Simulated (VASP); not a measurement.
# WCl3F2 (R-3m) in VASP: single point with PBE

Aim: the single point of WCl3F2 with PBE.

Everything below comes from runs of VASP 6.6.1. Logs are shortened: lines on timing, memory, paths and dates and some standing lists are left out, and cuts for length are marked.

### 1 The cell of the first run

Symmetry: R-3m, No. 166, trigonal system. Conventional cell: a = 6.491 Å, b = 6.491 Å, c = 8.758 Å, α = 90.00°, β = 90.00°, γ = 120.00°. Within 3.1 Å of W (site symmetry -3m) lie 6 Cl at 2.38 Å. Within 3.1 Å of Cl (site symmetry 2/m) lie 2 W at 2.38 Å and 2 F at 2.69 Å. F (site symmetry 3m) has 1 F at 1.98 Å and 3 Cl at 2.69 Å within 2.7 Å.

The cell was generated, and may not be a known phase.

### 2 Single point, PBE

Contents of INCAR:

```
ALGO     = Normal         # electronic algorithm
EDIFF    = 1E-6           # SCF threshold, eV
ENCUT    = 600            # plane-wave cutoff, eV
GGA      = PE             # functional
GGA_COMPAT= F            
ISIF     = 2              # what is computed and relaxed
ISMEAR   = 0              # smearing method
LASPH    = T              # aspherical terms in the spheres
LCHARG   = T              # write CHGCAR
LELF     = T              # ELF
LREAL    = F              # projectors in reciprocal space
LVHAR    = T            
LWAVE    = F              # write WAVECAR
NBANDS   = 34             # bands
NELM     = 120            # most SCF steps
PREC     = Accurate       # precision mode
SIGMA    = 0.15           # smearing width, eV
```

Contents of KPOINTS:

```
k-points
0
Gamma
  3 3 3
```

Contents of POSCAR:

```
WCl3F2
1.0
    3.2455189827      1.8738012573      2.9192542420
   -3.2455189827      1.8738012573      2.9192542420
    0.0000000000     -3.7476025177      2.9192542400
W Cl F
1 3 2
Direct
    0.5000000000      0.5000000000      0.5000000000
    0.0000000000      0.5000000000      0.5000000000
    0.5000000000      0.0000000000      0.5000000000
    0.5000000000      0.5000000000      0.0000000000
    0.8871251887      0.8871251887      0.8871251887
    0.1128748113      0.1128748113      0.1128748113
```

Potentials or basis: VASP PAW PBE potentials, release 64 (W_sv, Cl, F).

On the command line:

```sh
$ cat potpaw_PBE.64/W_sv/POTCAR potpaw_PBE.64/Cl/POTCAR potpaw_PBE.64/F/POTCAR > POTCAR
$ mpirun -np 1 vasp_std > vasp.out
```

OUTCAR:

```text
EDIFF = 1E-6
   ENCUT = 600
   GGA = PE
   ISIF = 2
   ISMEAR = 0
   LASPH = T
   LREAL = F
   NELM = 120
   PREC = Accurate

 ion  position               nearest neighbor table
   1  0.500  0.500  0.500-   2 2.38   3 2.38   3 2.38   2 2.38   4 2.38   4 2.38
   2  0.000  0.500  0.500-   1 2.38   1 2.38
   3  0.500  0.000  0.500-   1 2.38   1 2.38
   4  0.500  0.500  0.000-   1 2.38   1 2.38
   5  0.887  0.887  0.887-
   6  0.113  0.113  0.113-

  LATTYP: Found a trigonal (rhomboedric) cell.
 ALAT       =     4.7504283963
 COS(alpha) =     0.0664603889

  Lattice vectors:

 A1 = (   3.2455189827,   1.8738012573,   2.9192542420)
 A2 = (  -3.2455189827,   1.8738012573,   2.9192542420)
 A3 = (   0.0000000000,  -3.7476025177,   2.9192542400)

Analysis of symmetry for initial positions (statically):
=====================================================================
 Subroutine PRICEL returns:
 Original cell was already a primitive cell.

 Routine SETGRP: Setting up the symmetry group for a
 trigonal (rhombohedral) supercell.

 Subroutine GETGRP returns: Found 12 space group operations
 (whereof 12 operations were pure point group operations)
 out of a pool of 12 trial point group operations.

The static configuration has the point symmetry D_3d.

Analysis of symmetry for dynamics (positions and initial velocities):
=====================================================================
 Subroutine PRICEL returns:
 Original cell was already a primitive cell.

 Routine SETGRP: Setting up the symmetry group for a
 trigonal (rhombohedral) supercell.

 Subroutine GETGRP returns: Found 12 space group operations
 (whereof 12 operations were pure point group operations)
 out of a pool of 12 trial point group operations.

The dynamic configuration has the point symmetry D_3d.

 Subroutine INISYM returns: Found 12 space group operations
 (whereof 12 operations are pure point group operations),
 and found     1 'primitive' translations

----------------------------------------------------------------------------------------

                                     Primitive cell

  volume of cell :     106.5199

  direct lattice vectors                    reciprocal lattice vectors
     3.245518983  1.873801257  2.919254242     0.154058566  0.088945754  0.114184414
    -3.245518983  1.873801257  2.919254242    -0.154058566  0.088945754  0.114184414
     0.000000000 -3.747602518  2.919254240     0.000000000 -0.177891509  0.114184413

  length of vectors
     4.750428396  4.750428396  4.750428396     0.211384648  0.211384648  0.211384648

  position of ions in fractional coordinates (direct lattice)
     0.500000000  0.500000000  0.500000000
     0.000000000  0.500000000  0.500000000
     0.500000000  0.000000000  0.500000000
     0.500000000  0.500000000  0.000000000
     0.887125189  0.887125189  0.887125189
     0.112874811  0.112874811  0.112874811

  ion indices of the primitive-cell ions
   primitive index   ion index
                 1           1
                 2           2
                 3           3
                 4           4
                 5           5
                 6           6

----------------------------------------------------------------------------------------

 KPOINTS: k-points

Automatic generation of k-mesh.
 Grid dimensions read from file:
 generate k-points for:    3    3    3

 Generating k-lattice:

  Cartesian coordinates                     Fractional coordinates (reciprocal lattice)
     0.051352855  0.029648585  0.038061471     0.333333333  0.000000000 -0.000000000
    -0.051352855  0.029648585  0.038061471     0.000000000  0.333333333 -0.000000000
     0.000000000 -0.059297170  0.038061471     0.000000000  0.000000000  0.333333333

  Length of vectors
     0.070461549  0.070461549  0.070461549

  Shift w.r.t. Gamma in fractional coordinates (k-lattice)
     0.000000000  0.000000000  0.000000000

 Subroutine IBZKPT returns following result:
 ===========================================

 Found      6 irreducible k-points:

 Following reciprocal coordinates:
            Coordinates               Weight
  0.000000  0.000000  0.000000      1.000000
  0.333333  0.000000  0.000000      6.000000
  0.333333  0.333333 -0.000000      6.000000
 -0.333333  0.333333  0.000000      6.000000
  0.333333  0.333333  0.333333      2.000000
 -0.333333  0.333333  0.333333      6.000000
   k-points           NKPTS =      6   k-points in BZ     NKDIM =      6   number of bands    NBANDS=     34
   number of dos      NEDOS =    301   number of ions     NIONS =      6
   total plane-waves  NPLWV =  64000
   dimension x,y,z NGX =    40 NGY =   40 NGZ =   40
   dimension x,y,z NGXF=    80 NGYF=   80 NGZF=   80
   ions per type =               1   3   2
   NGX,Y,Z   is equivalent  to a cutoff of  14.00, 14.00, 14.00 a.u.
   NGXF,Y,Z  is equivalent  to a cutoff of  28.00, 28.00, 28.00 a.u.
 SYSTEM =  unknown system
   PREC   = accura    normal or accurate (medium, high low for compatibility)
   ISTART =      0    job   : 0-new  1-cont  2-samecut
   ICHARG =      2    charge: 1-file 2-atom 10-const
   ISPIN  =      1    spin polarized calculation?
   LNONCOLLINEAR =      F non collinear calculations
   LSORBIT =      F    spin-orbit coupling
   LASPH  =      T    aspherical Exc in radial PAW
   ENCUT  =  600.0 eV  44.10 Ry    6.64 a.u.   9.49  9.49  9.49*2*pi/ulx,y,z
   NELM   =    120;   NELMIN=  2; NELMDL= -5     # of ELM steps
   EDIFF  = 0.1E-05   stopping-criterion for ELM
   LREAL  =      F    real-space projection
   EDIFFG = 0.1E-04   stopping-criterion for IOM
   NSW    =      0    number of steps for IOM
   IBRION =     -1    ionic relax: 0-MD 1-quasi-New 2-CG
   NFREE  =      0    steps in history (QN), initial steepest desc. (CG)
   ISIF   =      2    stress and relaxation
   ISYM   =      2    0-nonsym 1-usesym 2-fastsym
   POTIM  = 0.5000    time-step for ionic-motion
   TEBEG  =    0.0;   TEEND  =   0.0 temperature during run
   PSTRESS=    0.0 pullay stress
   NELECT =      49.0000    total number of electrons
   NUPDOWN=      -1.0000    fix difference up-down
   EMIN   =  10.00;   EMAX   =-10.00  energy-range for DOS
   EFERMI =   0.00;   METHOD = LEGACY
   ISMEAR =     0;   SIGMA  =   0.15  broadening in eV -4-tet -1-fermi 0-gaus
   EFERMI_NEDOS =   21; number of points for ismear=-14 and -15
   IALGO  =     38    algorithm
   IMIX   =      4    mixing-type and parameters
     AMIX     =   0.40;   BMIX     =  1.00
     AMIX_MAG =   1.60;   BMIX_MAG =  1.00
  volume/ion in A,a.u.               =      17.75       119.81
  Fermi-wavevector in a.u.,A,eV,Ry     =   1.263756  2.388153 21.729583  1.597079
  Thomas-Fermi vector in A             =   2.397096
   LORBIT       =      0    0 simple, 1 ext, 2 COOP (PROOUT), +10 PAW based schemes
   GGA     = PE    functional components
   LHFCALC =     F    Hartree Fock is set to
   AEXX    =    0.0000 exact exchange contribution
   IVDW    =     0    specifies the selected vdW correction
   LEPSILON=     F    determine dielectric tensor
   LRPA    =     F    only Hartree local field effects (RPA)
 non-spin polarized calculation
 Gauss-broadening in eV      SIGMA  =   0.15
  energy-cutoff  :      600.00
  volume of cell :      106.52
 maximum number of plane-waves:      3573
 NGX is ok and might be reduce to    40

 number of electron      49.0000016 magnetization

 Free energy of the ion-electron system (eV)
  ---------------------------------------------------
  ext. energy  EPLUGINS =         0.00000000
  ---------------------------------------------------
  free energy    TOTEN  =       -23.30980104 eV

  energy without entropy =      -23.17880350  energy(sigma->0) =      -23.24430227

 E-fermi :   2.9169     XC(G=0):  -9.7192

 val. band max:        2.8660659180   @ k =   0.3333   0.3333  -0.0000
 cond. band min:       2.9287045485   @ k =   0.3333   0.0000   0.0000
 fundamental gap:      0.0626386305
 Fermi energy:         2.9169244714

 k-point     1 :       0.0000    0.0000    0.0000
  band No.  band energies     occupation
      1     -72.7732      2.00000
      2     -36.9705      2.00000
      3     -36.9342      2.00000
      4     -36.9342      2.00000
      5     -17.9998      2.00000
      6     -16.8856      2.00000
[... 26 lines left out ...]
     33      11.6191      0.00000
     34      14.3351      0.00000

 k-point     2 :       0.3333    0.0000    0.0000
  band No.  band energies     occupation
      1     -72.7731      2.00000
      2     -36.9726      2.00000
      3     -36.9373      2.00000
      4     -36.9341      2.00000
      5     -17.9739      2.00000
      6     -16.9096      2.00000
[... 26 lines left out ...]
     33      12.7139      0.00000
     34      12.8829      0.00000

 k-point     3 :       0.3333    0.3333   -0.0000
  band No.  band energies     occupation
      1     -72.7731      2.00000
      2     -36.9745      2.00000
      3     -36.9390      2.00000
      4     -36.9355      2.00000
      5     -17.9566      2.00000
      6     -16.9215      2.00000
[... 26 lines left out ...]
     33      12.0681      0.00000
     34      12.2536      0.00000

 k-point     4 :      -0.3333    0.3333    0.0000
  band No.  band energies     occupation
      1     -72.7731      2.00000
      2     -36.9745      2.00000
      3     -36.9390      2.00000
      4     -36.9355      2.00000
      5     -17.9614      2.00000
      6     -16.9107      2.00000
[... 26 lines left out ...]
     33      12.3709      0.00000
     34      12.6924      0.00000

 k-point     5 :       0.3333    0.3333    0.3333
  band No.  band energies     occupation
      1     -72.7731      2.00000
      2     -36.9762      2.00000
      3     -36.9389      2.00000
      4     -36.9389      2.00000
      5     -17.9456      2.00000
      6     -16.9249      2.00000
[... 26 lines left out ...]
     33      11.0897      0.00000
     34      12.6139      0.00000

 k-point     6 :      -0.3333    0.3333    0.3333
  band No.  band energies     occupation
      1     -72.7731      2.00000
      2     -36.9762      2.00000
      3     -36.9389      2.00000
      4     -36.9389      2.00000
      5     -17.9526      2.00000
      6     -16.9096      2.00000
[... 26 lines left out ...]
     33      11.9697      0.00000
     34      12.1750      0.00000

------------------------ aborting loop because EDIFF is reached ----------------------------------------

  FORCE on cell =-STRESS in cart. coord.  units (eV):
  Direction    XX          YY          ZZ          XY          YZ          ZX
  --------------------------------------------------------------------------------------
  -------------------------------------------------------------------------------------
  Total       -0.2760049     -0.2760049     -0.5556799      0.0000000      0.0000000      0.0000000
  in kB       -4.1514193     -4.1514193     -8.3580397      0.0000000      0.0000000      0.0000000
  external PRESSURE =      -5.5536261 kB  Pullay stress =       0.0000000 kB

 VOLUME and BASIS-vectors are now :
 -----------------------------------------------------------------------------
  energy-cutoff  :      600.00
  volume of cell :      106.52
      direct lattice vectors                 reciprocal lattice vectors
     3.245518983  1.873801257  2.919254242     0.154058566  0.088945754  0.114184414
    -3.245518983  1.873801257  2.919254242    -0.154058566  0.088945754  0.114184414
     0.000000000 -3.747602518  2.919254240     0.000000000 -0.177891509  0.114184413

 POSITION                                       TOTAL-FORCE (eV/Angst)
 -----------------------------------------------------------------------------------
      0.00000     -0.00000      4.37888         0.000000      0.000000     -0.000000
     -1.62276     -0.93690      2.91925        -0.000000      0.000000     -0.000000
      1.62276     -0.93690      2.91925        -0.000000      0.000000      0.000000
      0.00000      1.87380      2.91925        -0.000000      0.000000     -0.000000
      0.00000     -0.00000      7.76923        -0.000000     -0.000000      0.036447
      0.00000     -0.00000      0.98853        -0.000000      0.000000     -0.036447
 -----------------------------------------------------------------------------------
    total drift:                                0.000000     -0.000000      0.000000

  FREE ENERGIE OF THE ION-ELECTRON SYSTEM (eV)
  ---------------------------------------------------
  free  energy   TOTEN  =       -23.3098010441 eV

  energy  without entropy=      -23.1788035043  energy(sigma->0) =      -23.24430227
```

Wall time 36 s (1 thread of Intel Xeon 8481C, shared host); peak memory 0.26 GiB.

Results:

```yaml
Free_energy: -23.3098 eV
Pressure: -0.6 GPa
Largest_force: 0.036 eV/Å
Band_gap_on_the_k_mesh: zero (an odd number of electrons rules out a gap without spin polarisation)
```

Forces on the atoms (eV/Å):
```
W    0.000  0.000  0.000
Cl   0.000  0.000  0.000
Cl   0.000  0.000  0.000
Cl   0.000  0.000  0.000
F    0.000  0.000  0.036
F    0.000  0.000 -0.036
```

Stress tensor (GPa, compression positive):
```
-0.42  0.00  0.00
 0.00 -0.42  0.00
 0.00  0.00 -0.84
```

Caveat: the k points lie up to 0.44 Å⁻¹ apart, too coarse for converged energies and pressures of a metal; spin-orbit coupling is left out, which moves the levels of the heavy elements; an odd number of electrons without spin polarisation forces a metal; a magnetic or distorted state may lie lower.

The gap in the log of VASP goes by the Fermi energy; the results here count the filled bands.